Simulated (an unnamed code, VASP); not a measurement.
**One calculation of NaB4, two programs**

```xyz
10
Lattice="5.1441 0.0000 0.0000 -2.5720 4.4549 0.0000 0.0000 0.0000 4.7776" Properties=species:S:1:pos:R:3 pbc="T T T"
Na    0.0000    2.9699    2.3888
Na    2.5720    1.4850    2.3888
B     0.0000    0.0000    3.9811
B     0.0000    0.0000    0.7965
B     3.3943    0.0000    0.0000
B    -1.6971    2.9395    0.0000
B     0.8749    1.5154    0.0000
B     0.0000    0.0000    2.3888
B     0.0000    2.9699    0.0000
B     2.5720    1.4850    0.0000
```

Alike in both runs: functional PBE; k mesh 4 × 4 × 4; occupations gaussian, width 0.2 eV; no spin polarisation.

The unnamed code relaxed the structure, and its values are those at the end. VASP's run is a single point on that final structure, the one shown.

|  | VASP | unnamed code |
| --- | --- | --- |
| version | VASP 6.6.1 | unnamed code |
| potentials or method | VASP PAW PBE potentials, release 64 (Na_pv, B) | scalar-relativistic, plane waves, PAW |
| plane-wave cutoff (eV) | 500 | 420 |
| valence electrons in the cell | 38 | 42 |

VASP gave:

```
gap on the k mesh at the Fermi level (eV) : none
pressure (GPa)                            : 0.2
rms of the force components (eV/Å)        : 0.013
```

Problem. What did the unnamed code give for the same quantities?

Solution. gap on the k mesh at the Fermi level (eV): none; pressure (GPa): 0.2; rms of the force components (eV/Å): 0.015.

A gap of «none» marks a metal or a gap that the smearing closes. VASP's potentials hold 38 valence electrons a cell and the unnamed code's 42, so a difference there can come from the potentials and not from the codes.

Run times:

- unnamed code: 40 s of wall time on 1 thread of an Arm Neoverse V1, started by `dft run input.yaml --threads 1 --pin off --max-ram 2560MiB --backend cpu --events-out ev --progress --plain --runs-dir out`.

Each time is that of a single run on a host shared with other jobs, which can slow it. The unnamed code's time covers its whole relaxation, of 10 steps. The unnamed code was a development build.
